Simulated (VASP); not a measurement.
# InAs in VASP: relaxation of the atoms with PBE+D3(BJ)

Aim: the relaxation of the atoms of InAs with PBE+D3(BJ).

Program: VASP 6.6.1. These are calculated values, not measurements. Logs are shortened: lines on timing, memory, paths and dates and some standing lists are left out, and cuts for length are marked.

## (1) The cell of the first run

The cell holds a slab with vacuum, 4 atoms: a = 4.335 Å, b = 4.335 Å, c = 18.839 Å, α = 90.00°, β = 90.00°, γ = 120.00°.

## (2) Relaxation of the atoms, PBE+D3(BJ) (layers slid over each other)

INCAR

```
SYSTEM = InAs
PREC = Accurate
ENCUT = 450
EDIFF = 1E-7
ISMEAR = 0
SIGMA = 0.05
LREAL = .FALSE.
LASPH = .TRUE.
NELM = 120
ALGO = Normal
ISIF = 2
LWAVE = .FALSE.
LCHARG = .FALSE.
LDIPOL = .TRUE.
IDIPOL = 3
DIPOL = 0.5 0.5 0.351
GGA = PE
IVDW = 12
IBRION = 2
NSW = 40
EDIFFG = -0.003
GGA_COMPAT = .FALSE.
NELMIN = 4
NELMDL = -8
```

KPOINTS

```
Automatic mesh
0
G
  6 6 1
  0 0 0
```

POSCAR

```
InAs
1.0
    4.3353547912      0.0000000000      0.0000000000
   -2.1676773956      3.7545273836      0.0000000000
    0.0000000000      0.0000000000     18.8390652132
In As
2 2
Selective dynamics
Direct
    0.3333333333      0.6666666667      0.2803410408  F F T
    0.2222222222      1.4444444444      0.4632788627  F F T
    0.6666666667      0.3333333333      0.2388653550  F F F
    0.5555555556      1.1111111111      0.4197547365  F F T
```

Potentials or basis: VASP PAW PBE potentials, release 64 (In_d, As).

Command:

```sh
cat potpaw_PBE.64/In_d/POTCAR potpaw_PBE.64/As/POTCAR > POTCAR
mpirun -np 1 vasp_std > vasp.out
```

OUTCAR:

```text
SYSTEM = InAs
   PREC = Accurate
   ENCUT = 450
   EDIFF = 1E-7
   ISMEAR = 0
   LREAL = .FALSE.
   LASPH = .TRUE.
   NELM = 120
   ISIF = 2
   GGA = PE
   IVDW = 12
   IBRION = 2
   NSW = 40
   EDIFFG = -0.003
   NELMIN = 4
   NELMDL = -8
 IVDW          = 12

 ion  position               nearest neighbor table
   1  0.333  0.667  0.280-   3 2.62   3 2.62   3 2.62   4 3.11   2 3.55
   2  0.222  0.444  0.463-   4 2.63   4 2.63   4 2.63   1 3.55
   3  0.667  0.333  0.239-   1 2.62   1 2.62   1 2.62
   4  0.556  0.111  0.420-   2 2.63   2 2.63   2 2.63   1 3.11

  LATTYP: Found a hexagonal cell.
 ALAT       =     4.3353547912
 C/A-ratio  =     4.3454494777

  Lattice vectors:

 A1 = (   4.3353547912,   0.0000000000,   0.0000000000)
 A2 = (  -2.1676773956,   3.7545273836,   0.0000000000)
 A3 = (   0.0000000000,   0.0000000000,  18.8390652132)

Analysis of symmetry for initial positions (statically):
=====================================================================
 Subroutine PRICEL returns:
 Original cell was already a primitive cell.

 Routine SETGRP: Setting up the symmetry group for a
 hexagonal supercell.

 Subroutine GETGRP returns: Found  2 space group operations
 (whereof  2 operations were pure point group operations)
 out of a pool of 24 trial point group operations.

The static configuration has the point symmetry C_1h.

Analysis of symmetry for dynamics (positions and initial velocities):
=====================================================================
 Subroutine PRICEL returns:
 Original cell was already a primitive cell.

 Routine SETGRP: Setting up the symmetry group for a
 hexagonal supercell.

 Subroutine GETGRP returns: Found  2 space group operations
 (whereof  2 operations were pure point group operations)
 out of a pool of 24 trial point group operations.

The dynamic configuration has the point symmetry C_1h.

Analysis of constrained symmetry for selective dynamics:
=====================================================================
 Subroutine PRICEL returns:
 Original cell was already a primitive cell.

 Routine SETGRP: Setting up the symmetry group for a
 hexagonal supercell.

 Subroutine GETGRP returns: Found  2 space group operations
 (whereof  2 operations were pure point group operations)
[... 104 lines left out ...]
   PSTRESS=    0.0 pullay stress
   NELECT =      36.0000    total number of electrons
   NUPDOWN=      -1.0000    fix difference up-down
   EMIN   =  10.00;   EMAX   =-10.00  energy-range for DOS
   EFERMI =   0.00;   METHOD = LEGACY
   ISMEAR =     0;   SIGMA  =   0.05  broadening in eV -4-tet -1-fermi 0-gaus
   EFERMI_NEDOS =   21; number of points for ismear=-14 and -15
   IALGO  =     38    algorithm
   IMIX   =      4    mixing-type and parameters
     AMIX     =   0.40;   BMIX     =  1.00
     AMIX_MAG =   1.60;   BMIX_MAG =  1.00
  volume/ion in A,a.u.               =      76.66       517.34
  Fermi-wavevector in a.u.,A,eV,Ry     =   0.801609  1.514821  8.742790  0.642577
  Thomas-Fermi vector in A             =   1.909129
   LORBIT       =      0    0 simple, 1 ext, 2 COOP (PROOUT), +10 PAW based schemes
   GGA     = PE    functional components
   LHFCALC =     F    Hartree Fock is set to
   AEXX    =    0.0000 exact exchange contribution
   IVDW    =    12    specifies the selected vdW correction
   LEPSILON=     F    determine dielectric tensor
   LRPA    =     F    only Hartree local field effects (RPA)
 conjugate gradient relaxation of ions
 non-spin polarized calculation
 Gauss-broadening in eV      SIGMA  =   0.05
  energy-cutoff  :      450.00
  volume of cell :      306.65
 maximum number of plane-waves:      6695
 NGX is ok and might be reduce to    30
   NGX = 15   NGY = 15   NGZ = 65

--------------------------------------- Ionic step        1  -------------------------------------------

 number of electron      36.0000005 magnetization

 Free energy of the ion-electron system (eV)
  ---------------------------------------------------
  ext. energy  EPLUGINS =         0.00000000
  ---------------------------------------------------
  free energy    TOTEN  =       -13.76381879 eV

  energy without entropy =      -13.76381867  energy(sigma->0) =      -13.76381873

------------------------ aborting loop because EDIFF is reached ----------------------------------------

 Edisp (eV)   -0.85687

 E8    (eV) :    -0.4142
[... 111 lines left out ...]
  FREE ENERGIE OF THE ION-ELECTRON SYSTEM (eV)
  ---------------------------------------------------
  free  energy   TOTEN  =       -14.6363753203 eV

  energy  without entropy=      -14.6363746489  energy(sigma->0) =      -14.63637498

[... ionic steps 4 to 16 ...]

--------------------------------------- Ionic step       17  -------------------------------------------

 number of electron      36.0000004 magnetization

------------------------ aborting loop because EDIFF is reached ----------------------------------------
[... 79 lines left out ...]
--------------------------------------- Ionic step       19  -------------------------------------------

 number of electron      36.0000004 magnetization

 dipolmoment           0.000000      0.000000     -0.040434 electrons x Angstroem

 Free energy of the ion-electron system (eV)
  ---------------------------------------------------
  ext. energy  EPLUGINS =         0.00000000
  ---------------------------------------------------
  free energy    TOTEN  =       -13.78361688 eV

  energy without entropy =      -13.78361688  energy(sigma->0) =      -13.78361688

 E-fermi :  -1.3363     XC(G=0):  -3.9997

 val. band max:       -1.5185672655   @ k =   0.0000   0.0000   0.0000
 cond. band min:      -1.1542121738   @ k =   0.0000   0.5000   0.0000
 fundamental gap:      0.3643550917
 Fermi energy:        -1.3363054897

 k-point     1 :       0.0000    0.0000    0.0000
  band No.  band energies     occupation
      1     -15.7481      2.00000
      2     -15.7035      2.00000
      3     -15.6789      2.00000
      4     -15.6533      2.00000
      5     -15.6000      2.00000
      6     -15.4255      2.00000
[... 314 lines left out ...]
     21       2.2232      0.00000
     22       3.4054      0.00000

------------------------ aborting loop because EDIFF is reached ----------------------------------------

 vacuum level on the upper side and lower side of the slab       (xc-potential included)        -0.233         0.205

 Edisp (eV)   -0.88620

 E8    (eV) :    -0.4288

  FORCE on cell =-STRESS in cart. coord.  units (eV):
  Direction    XX          YY          ZZ          XY          YZ          ZX
  --------------------------------------------------------------------------------------
  -------------------------------------------------------------------------------------
  Total      -0.20177     0.02836    -0.00830     0.00000    -0.33377     0.00000
  in kB      -1.05422     0.14819    -0.04337     0.00000    -1.74387     0.00000
  external pressure =       -0.32 kB  Pullay stress =        0.00 kB
[... 19 lines left out ...]
  FREE ENERGIE OF THE ION-ELECTRON SYSTEM (eV)
  ---------------------------------------------------
  free  energy   TOTEN  =       -14.6698143273 eV

  energy  without entropy=      -14.6698143246  energy(sigma->0) =      -14.66981433

 reached required accuracy - stopping structural energy minimisation

 vacuum level on the upper side and lower side of the slab         3.065         3.514
```

OSZICAR:

```text
N       E                     dE             d eps       ncg     rms          rms(c)
DAV:   1     0.266831424720E+03    0.26683E+03   -0.14079E+04   612   0.123E+03
DAV:   2     0.110592982796E+02   -0.25577E+03   -0.25154E+03   656   0.317E+02
DAV:   3    -0.135393342694E+02   -0.24599E+02   -0.24442E+02   712   0.130E+02
[... 307 lines left out ...]
DAV:   1    -0.137835464339E+02    0.13488E-03   -0.34455E-02   674   0.100E+00    0.444E-02
DAV:   2    -0.137836162044E+02   -0.69771E-04   -0.72554E-04   772   0.221E-01    0.108E-02
DAV:   3    -0.137836168911E+02   -0.68667E-06   -0.18939E-05   906   0.493E-02    0.119E-02
DAV:   4    -0.137836168978E+02   -0.67025E-08   -0.23607E-06   782   0.140E-02    0.100E-02
DAV:   5    -0.137836168821E+02    0.15677E-07   -0.58518E-07   576   0.915E-03
  19 F= -.14669814E+02 E0= -.14669814E+02  d E =-.186454E-04
```

CONTCAR:

```text
InAs
   1.00000000000000
     4.3353547912000003    0.0000000000000000    0.0000000000000000
    -2.1676773956000002    3.7545273836000002    0.0000000000000000
     0.0000000000000000    0.0000000000000000   18.8390652132000014
  In              As
     2     2
Selective dynamics
Direct
     0.3333333332999970    0.6666666667000030    0.2825553221183285   F   F   T
     0.2222222222000028    0.4444444443999984    0.4601999338454920   F   F   T
     0.6666666667000030    0.3333333332999970    0.2388653550000015   F   F   F
     0.5555555556000016    0.1111111111000014    0.3973819545602049   F   F   T

  0.00000000E+00  0.00000000E+00  0.00000000E+00
  0.00000000E+00  0.00000000E+00  0.00000000E+00
  0.00000000E+00  0.00000000E+00  0.00000000E+00
  0.00000000E+00  0.00000000E+00  0.00000000E+00
```

Run time: 46 min. Hardware: 1 thread of Intel Xeon 8259CL, shared host; peak memory 0.4 GiB.

Results:

```yaml
Free_energy: -14.6698 eV
Energy_gained_by_relaxing: 12.3 meV/atom
Ionic_steps: 19
Band_gap_on_the_k_mesh: 0.36 eV (least direct gap 0.56 eV)
Dispersion_energy_per_atom: -0.222 eV
```

The path:
| step | energy change (eV) | largest force on free atoms (eV/Å) | pressure (GPa) |
| --- | --- | --- | --- |
| 1 | 0.0000 | 0.2478 | 0.03 |
| 2 | -0.0052 | 0.1989 | -0.02 |
| 3 | -0.0157 | 0.1208 | -0.15 |
| 4 | -0.0133 | 0.2774 | -0.43 |
| 5 | -0.0184 | 0.1448 | -0.27 |
| 6 | -0.0215 | 0.1041 | -0.30 |
| 7 | -0.0268 | 0.0908 | -0.36 |
| 8 | -0.0271 | 0.0959 | -0.37 |
| 9 | -0.0303 | 0.0994 | -0.36 |
| 10 | -0.0372 | 0.1752 | -0.30 |
| 11 | -0.0199 | 0.5790 | 0.02 |
| 12 | -0.0380 | 0.2049 | -0.27 |
| 13 | -0.0427 | 0.1290 | -0.24 |
| 14 | -0.0473 | 0.0865 | -0.17 |
| 15 | -0.0473 | 0.0922 | -0.16 |
| 16 | -0.0487 | 0.0431 | -0.10 |
| 17 | -0.0491 | 0.0116 | -0.03 |
| 18 | -0.0491 | 0.0112 | -0.03 |
| 19 | -0.0491 | 0.0029 | -0.03 |

Final structure:
```cif
data_structure
_symmetry_space_group_name_H-M 'P 1'
_symmetry_Int_Tables_number 1
_cell_length_a 4.3354
_cell_length_b 4.3354
_cell_length_c 18.8391
_cell_angle_alpha 90.000
_cell_angle_beta 90.000
_cell_angle_gamma 120.000
_cell_volume 306.65
loop_
_atom_site_label
_atom_site_type_symbol
_atom_site_fract_x
_atom_site_fract_y
_atom_site_fract_z
_atom_site_occupancy
In1 In 0.33333 0.66667 0.28256 1
In2 In 0.22222 0.44444 0.46020 1
As1 As 0.66667 0.33333 0.23887 1
As2 As 0.55556 0.11111 0.39738 1
```

Caveat: the cell differs from its parent crystal (layers slid over each other); spin-orbit coupling is left out, which moves the levels of the heavy elements.
